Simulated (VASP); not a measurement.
# Co (Fd-3m) in VASP: further runs

Runs on Co. Level: PBE. Tasks: single point.

Program: VASP 6.6.1. These are calculated values, not measurements. Logs are shortened: lines on timing, memory, paths and dates and some standing lists are left out, and cuts for length are marked.

**1. The cell of the first run**

The structure is cubic, space group Fd-3m (No. 227). The conventional cell has a = 4.925 Å, b = 4.925 Å, c = 4.925 Å, α = 90.00°, β = 90.00°, γ = 90.00°. Co (site symmetry -43m) has 4 Co at 2.13 Å within 2.8 Å.

**2. Single point, PBE**

File INCAR:

```
SYSTEM = Co
ALGO = Normal ; EDIFF = 1E-6
ENCUT = 600 ; GGA = PE
GGA_COMPAT = .False. ; ISIF = 2
ISMEAR = -1 ; LASPH = .True.
LCHARG = .False. ; LREAL = .False.
LWAVE = .False. ; NBANDS = 24
NELM = 120 ; PREC = Accurate
SIGMA = 0.1
```

File KPOINTS:

```
k-points
0
Gamma
  11 11 11
  0 0 0
```

File POSCAR:

```
Co
1.0
    0.0000000000      2.4626286587      2.4626286587
    2.4626286587      0.0000000000      2.4626286587
    2.4626286587      2.4626286587      0.0000000000
Co
2
Direct
    0.1250000000      0.1250000000      0.1250000000
    0.8750000000      0.8750000000      0.8750000000
```

Potentials or basis: VASP PAW PBE potentials, release 64 (Co_sv).

Run with:

```bash
$ cat potpaw_PBE.64/Co_sv/POTCAR > POTCAR
$ mpirun -np 1 vasp_std > vasp.out
```

OUTCAR:

```text
SYSTEM = Co
   EDIFF = 1E-6
   ENCUT = 600
   GGA = PE
   ISIF = 2
   ISMEAR = -1
   LASPH = .True.
   LREAL = .False.
   NELM = 120
   PREC = Accurate

 ion  position               nearest neighbor table
   1  0.125  0.125  0.125-   2 2.13   2 2.13   2 2.13   2 2.13
   2  0.875  0.875  0.875-   1 2.13   1 2.13   1 2.13   1 2.13

  LATTYP: Found a face centered cubic cell.
 ALAT       =     4.9252573174

  Lattice vectors:

 A1 = (   0.0000000000,   2.4626286587,   2.4626286587)
 A2 = (   2.4626286587,   0.0000000000,   2.4626286587)
 A3 = (   2.4626286587,   2.4626286587,   0.0000000000)

Analysis of symmetry for initial positions (statically):
=====================================================================
 Subroutine PRICEL returns:
 Original cell was already a primitive cell.

 Routine SETGRP: Setting up the symmetry group for a
 face centered cubic supercell.

 Subroutine GETGRP returns: Found 48 space group operations
 (whereof 12 operations were pure point group operations)
 out of a pool of 48 trial point group operations.

The static configuration has the point symmetry D_3d.
 The point group associated with its full space group is O_h .

Analysis of symmetry for dynamics (positions and initial velocities):
=====================================================================
 Subroutine PRICEL returns:
 Original cell was already a primitive cell.

 Routine SETGRP: Setting up the symmetry group for a
 face centered cubic supercell.

 Subroutine GETGRP returns: Found 48 space group operations
 (whereof 12 operations were pure point group operations)
 out of a pool of 48 trial point group operations.

The dynamic configuration has the point symmetry D_3d.
 The point group associated with its full space group is O_h .

 Subroutine INISYM returns: Found 48 space group operations
 (whereof 12 operations are pure point group operations),
 and found     1 'primitive' translations

----------------------------------------------------------------------------------------

                                     Primitive cell

  volume of cell :      29.8694

  direct lattice vectors                    reciprocal lattice vectors
     0.000000000  2.462628659  2.462628659    -0.203035077  0.203035077  0.203035077
     2.462628659  0.000000000  2.462628659     0.203035077 -0.203035077  0.203035077
     2.462628659  2.462628659  0.000000000     0.203035077  0.203035077 -0.203035077

  length of vectors
     3.482682848  3.482682848  3.482682848     0.351667070  0.351667070  0.351667070

  position of ions in fractional coordinates (direct lattice)
     0.125000000  0.125000000  0.125000000
     0.875000000  0.875000000  0.875000000

  ion indices of the primitive-cell ions
   primitive index   ion index
                 1           1
                 2           2

----------------------------------------------------------------------------------------

 KPOINTS: k-points

Automatic generation of k-mesh.
 Grid dimensions read from file:
 generate k-points for:   11   11   11

 Generating k-lattice:

  Cartesian coordinates                     Fractional coordinates (reciprocal lattice)
    -0.018457734  0.018457734  0.018457734     0.090909091  0.000000000  0.000000000
     0.018457734 -0.018457734  0.018457734     0.000000000  0.090909091  0.000000000
     0.018457734  0.018457734 -0.018457734     0.000000000  0.000000000  0.090909091

  Length of vectors
     0.031969734  0.031969734  0.031969734

  Shift w.r.t. Gamma in fractional coordinates (k-lattice)
     0.000000000  0.000000000  0.000000000

 Subroutine IBZKPT returns following result:
 ===========================================

 Found     56 irreducible k-points:

 Following reciprocal coordinates:
            Coordinates               Weight
  0.000000  0.000000  0.000000      1.000000
  0.090909  0.000000  0.000000      8.000000
  0.181818  0.000000  0.000000      8.000000
  0.272727  0.000000  0.000000      8.000000
  0.363636  0.000000  0.000000      8.000000
  0.454545  0.000000  0.000000      8.000000
[... 16 lines left out ...]
 -0.272727  0.181818  0.000000     24.000000
 -0.181818  0.181818  0.000000     12.000000
 [... further k-points ...]
   k-points           NKPTS =     56   k-points in BZ     NKDIM =     56   number of bands    NBANDS=     24
   number of dos      NEDOS =    301   number of ions     NIONS =      2
   total plane-waves  NPLWV =  21952
   dimension x,y,z NGX =    28 NGY =   28 NGZ =   28
   dimension x,y,z NGXF=    56 NGYF=   56 NGZF=   56
   ions per type =               2
   NGX,Y,Z   is equivalent  to a cutoff of  13.37, 13.37, 13.37 a.u.
   NGXF,Y,Z  is equivalent  to a cutoff of  26.73, 26.73, 26.73 a.u.
 SYSTEM =  Co
   PREC   = accura    normal or accurate (medium, high low for compatibility)
   ISTART =      0    job   : 0-new  1-cont  2-samecut
   ICHARG =      2    charge: 1-file 2-atom 10-const
   ISPIN  =      1    spin polarized calculation?
   LNONCOLLINEAR =      F non collinear calculations
   LSORBIT =      F    spin-orbit coupling
   LASPH  =      T    aspherical Exc in radial PAW
   ENCUT  =  600.0 eV  44.10 Ry    6.64 a.u.   6.96  6.96  6.96*2*pi/ulx,y,z
   NELM   =    120;   NELMIN=  2; NELMDL= -5     # of ELM steps
   EDIFF  = 0.1E-05   stopping-criterion for ELM
   LREAL  =      F    real-space projection
   EDIFFG = 0.1E-04   stopping-criterion for IOM
   NSW    =      0    number of steps for IOM
   IBRION =     -1    ionic relax: 0-MD 1-quasi-New 2-CG
   NFREE  =      0    steps in history (QN), initial steepest desc. (CG)
   ISIF   =      2    stress and relaxation
   ISYM   =      2    0-nonsym 1-usesym 2-fastsym
   POTIM  = 0.5000    time-step for ionic-motion
   TEBEG  =    0.0;   TEEND  =   0.0 temperature during run
   PSTRESS=    0.0 pullay stress
   NELECT =      34.0000    total number of electrons
   NUPDOWN=      -1.0000    fix difference up-down
   EMIN   =  10.00;   EMAX   =-10.00  energy-range for DOS
   EFERMI =   0.00;   METHOD = LEGACY
   ISMEAR =    -1;   SIGMA  =   0.10  broadening in eV -4-tet -1-fermi 0-gaus
   EFERMI_NEDOS =   21; number of points for ismear=-14 and -15
   IALGO  =     38    algorithm
   IMIX   =      4    mixing-type and parameters
     AMIX     =   0.40;   BMIX     =  1.00
     AMIX_MAG =   1.60;   BMIX_MAG =  1.00
  volume/ion in A,a.u.               =      14.93       100.78
  Fermi-wavevector in a.u.,A,eV,Ry     =   1.709329  3.230163 39.753557  2.921804
  Thomas-Fermi vector in A             =   2.787832
   LORBIT       =      0    0 simple, 1 ext, 2 COOP (PROOUT), +10 PAW based schemes
   GGA     = PE    functional components
   LHFCALC =     F    Hartree Fock is set to
   AEXX    =    0.0000 exact exchange contribution
   IVDW    =     0    specifies the selected vdW correction
   LEPSILON=     F    determine dielectric tensor
   LRPA    =     F    only Hartree local field effects (RPA)
 non-spin polarized calculation
  energy-cutoff  :      600.00
  volume of cell :       29.87
 maximum number of plane-waves:      1010
   NGX = 13   NGY = 13   NGZ = 13

 number of electron      33.9999992 magnetization

 Free energy of the ion-electron system (eV)
  ---------------------------------------------------
  ext. energy  EPLUGINS =         0.00000000
  ---------------------------------------------------
  free energy    TOTEN  =       -11.57153316 eV

  energy without entropy =      -11.42991300  energy(sigma->0) =      -11.50072308

 E-fermi :   7.5637     XC(G=0): -11.6851

 val. band max:        7.5301656737   @ k =  -0.1818   0.1818   0.0000
 cond. band min:       7.5763764294   @ k =   0.4545   0.1818   0.0000
 fundamental gap:      0.0462107557
 Fermi energy:         7.5636912507

 k-point     1 :       0.0000    0.0000    0.0000
  band No.  band energies     occupation
      1     -87.7177      2.00000
      2     -87.4832      2.00000
      3     -51.0909      2.00000
      4     -51.0909      2.00000
      5     -51.0909      2.00000
      6     -50.6956      2.00000
[... 16 lines left out ...]
     23      21.0557      0.00000
     24      21.0557      0.00000

 k-point     2 :       0.0909    0.0000    0.0000
  band No.  band energies     occupation
      1     -87.7142      2.00000
      2     -87.4868      2.00000
      3     -51.0946      2.00000
      4     -51.0946      2.00000
      5     -51.0906      2.00000
      6     -50.6972      2.00000
[... 16 lines left out ...]
     23      21.8102      0.00000
     24      22.1902      0.00000

 k-point     3 :       0.1818    0.0000    0.0000
  band No.  band energies     occupation
      1     -87.7041      2.00000
      2     -87.4970      2.00000
      3     -51.1047      2.00000
      4     -51.1047      2.00000
      5     -51.0888      2.00000
      6     -50.7017      2.00000
[... 16 lines left out ...]
     23      21.2637      0.00000
     24      23.0126      0.00000

 k-point     4 :       0.2727    0.0000    0.0000
  band No.  band energies     occupation
      1     -87.6892      2.00000
      2     -87.5119      2.00000
      3     -51.1162      2.00000
      4     -51.1162      2.00000
      5     -51.0847      2.00000
      6     -50.7069      2.00000
[... 16 lines left out ...]
     23      20.6981      0.00000
     24      22.2327      0.00000

 k-point     5 :       0.3636    0.0000    0.0000
  band No.  band energies     occupation
      1     -87.6729      2.00000
      2     -87.5284      2.00000
      3     -51.1265      2.00000
      4     -51.1265      2.00000
      5     -51.0827      2.00000
      6     -50.7127      2.00000
[... 451 lines left out ...]
 k-point    22 :      -0.3636    0.1818    0.0000
  band No.  band energies     occupation
      1     -87.6525      2.00000
      2     -87.5489      2.00000
      3     -51.1662      2.00000
      4     -51.1381      2.00000
      5     -51.0275      2.00000
      6     -50.7650      2.00000
[... 16 lines left out ...]
     23      19.1289      0.00000
     24      23.0909      0.00000

 k-point    23 :      -0.2727    0.1818    0.0000
  band No.  band energies     occupation
      1     -87.6673      2.00000
      2     -87.5340      2.00000
      3     -51.1580      2.00000
      4     -51.1274      2.00000
      5     -51.0424      2.00000
      6     -50.7502      2.00000
[... 16 lines left out ...]
     23      19.6659      0.00000
     24      22.9000      0.00000

 k-point    24 :      -0.1818    0.1818    0.0000
  band No.  band energies     occupation
      1     -87.6836      2.00000
      2     -87.5176      2.00000
      3     -51.1421      2.00000
      4     -51.1158      2.00000
      5     -51.0602      2.00000
      6     -50.7308      2.00000
[... 16 lines left out ...]
     23      20.3953      0.00000
     24      22.7095      0.00000

 [... further k-points ...]
[... 5 lines left out ...]
  --------------------------------------------------------------------------------------
  -------------------------------------------------------------------------------------
  Total       -0.4749084     -0.4749084     -0.4749084     -0.0000000      0.0000000      0.0000000
  in kB      -25.4737974    -25.4737974    -25.4737974     -0.0000000      0.0000000      0.0000000
  external PRESSURE =     -25.4737974 kB  Pullay stress =       0.0000000 kB

 VOLUME and BASIS-vectors are now :
 -----------------------------------------------------------------------------
  energy-cutoff  :      600.00
  volume of cell :       29.87
      direct lattice vectors                 reciprocal lattice vectors
     0.000000000  2.462628659  2.462628659    -0.203035077  0.203035077  0.203035077
     2.462628659  0.000000000  2.462628659     0.203035077 -0.203035077  0.203035077
     2.462628659  2.462628659  0.000000000     0.203035077  0.203035077 -0.203035077

 POSITION                                       TOTAL-FORCE (eV/Angst)
 -----------------------------------------------------------------------------------
      0.61566      0.61566      0.61566        -0.000000     -0.000000     -0.000000
      4.30960      4.30960      4.30960         0.000000      0.000000      0.000000
 -----------------------------------------------------------------------------------
    total drift:                                0.000000      0.000000      0.000000

  FREE ENERGIE OF THE ION-ELECTRON SYSTEM (eV)
  ---------------------------------------------------
  free  energy   TOTEN  =       -11.5715331550 eV

  energy  without entropy=      -11.4299130031  energy(sigma->0) =      -11.50072308
```

Wall time 28 s (1 thread of Intel Xeon Platinum 8559C (Emerald Rapids), shared host); peak memory 0.17 GiB.

Results:

```yaml
Free_energy: -11.5715 eV
Pressure: -2.5 GPa
Band_gap_on_the_k_mesh: zero (band 17 reaches 8.00 eV, above the bottom of band 18 at 7.31 eV)
```

Caveat: the run has no spin polarisation. Spin polarisation is off, so any magnetic state and its effect on volume and gap are missing.

**3. Single point, PBE (volume scaled by 0.88)**

File INCAR:

```
  ALGO = Normal
  EDIFF = 1E-6
  ENCUT = 600
  GGA = PE
  GGA_COMPAT = False
  ISIF = 2
  ISMEAR = -1
  LASPH = True
  LCHARG = False
  LREAL = False
  LWAVE = False
  NBANDS = 24
  NELM = 120
  PREC = Accurate
  SIGMA = 0.1
```

File KPOINTS:

```
k-points
0
Gamma
  12 12 12
```

File POSCAR:

```
Co
1.0
    0.0000000000      2.3598975712      2.3598975712
    2.3598975712      0.0000000000      2.3598975712
    2.3598975712      2.3598975712      0.0000000000
Co
2
Direct
    0.1250000000      0.1250000000      0.1250000000
    0.8750000000      0.8750000000      0.8750000000
```

Potentials or basis: VASP PAW PBE potentials, release 64 (Co_sv).

Run with:

```bash
$ cat potpaw_PBE.64/Co_sv/POTCAR > POTCAR
$ mpirun -np 1 vasp_std > vasp.out
```

Run time: 46 s. Hardware: 1 thread of Intel Xeon Platinum 8375C at 2.90GHz (Ice Lake), shared host; peak memory 0.18 GiB.

The run converged. Its results:

* Free energy: -11.3500 eV
* Pressure: 19.3 GPa
* Band gap on the k mesh: zero (band 17 reaches 9.88 eV, above the bottom of band 18 at 8.98 eV)

Levels at points of the mesh, in eV from the Fermi level:
```
           k point  band 15  band 16  band 17  band 18  band 19  band 20
(0.00, 0.00, 0.00)    -1.24    -1.24    -1.24     0.37     0.37    14.47
(0.50, 0.00, 0.00)    -1.79    -0.68    -0.68     0.12     0.12     1.75
(0.50, 0.50, 0.00)    -1.58    -1.58     0.32     0.32     2.08     2.08
```

Caveat: the run has no spin polarisation. Spin polarisation is off, so any magnetic state and its effect on volume and gap are missing.
